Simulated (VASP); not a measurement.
Wanted: the native input for a VASP 6.6.1 run.

* Task: single point
* Functional: LDA
* Potentials or basis: VASP PAW LDA potentials, release 64 (La, N)
* Cutoff: 600 eV
* k mesh: 8 × 8 × 8
* Occupations: fermi-dirac, width 0.02 eV
* Spin: no spin polarisation
* Dipole correction: no
* Further INCAR settings: ALGO = Normal; EDIFF = 1e-06; NBANDS = 15

The structure of LaN lies in POSCAR:

```
LaN
1.0
    3.0991204258      0.0000000000      0.0000000000
    0.0000000000      3.0991204258      0.0000000000
    0.0000000000      0.0000000000      3.0991204258
La N
1 1
Direct
    0.0000000000      0.0000000000      0.0000000000
    0.5000000000      0.5000000000      0.5000000000
```

The input as run:

INCAR

```
SYSTEM = LaN
PREC = Accurate
ENCUT = 600
EDIFF = 1E-6
ISMEAR = -1
SIGMA = 0.02
LREAL = .FALSE.
LASPH = .TRUE.
NELM = 200
ALGO = Normal
ISIF = 2
LWAVE = .FALSE.
LCHARG = .TRUE.
LELF = .TRUE.
LVHAR = .TRUE.
NBANDS = 15
GGA_COMPAT = .FALSE.
LMAXMIX = 6
```

KPOINTS

```
Automatic mesh
0
G
  8 8 8
  0 0 0
```

Potentials or basis: VASP PAW LDA potentials, release 64 (La, N).

Command:

```sh
$ cat potpaw_LDA.64/La/POTCAR potpaw_LDA.64/N/POTCAR > POTCAR
$ mpirun -np 1 vasp_std > vasp.out
```

It gave:

| Item | Value |
| --- | --- |
| Pressure | -0.1 GPa |
| Band gap on the k mesh | zero (band 8 reaches 10.85 eV, above the bottom of band 9 at 10.37 eV) |

Caveat: spin-orbit coupling is left out, which moves the levels of the heavy elements.

Wall time 14 s on 1 thread of Intel(R) Xeon(R) 6975P-C (Granite Rapids) (shared host), peak memory 0.16 GiB.
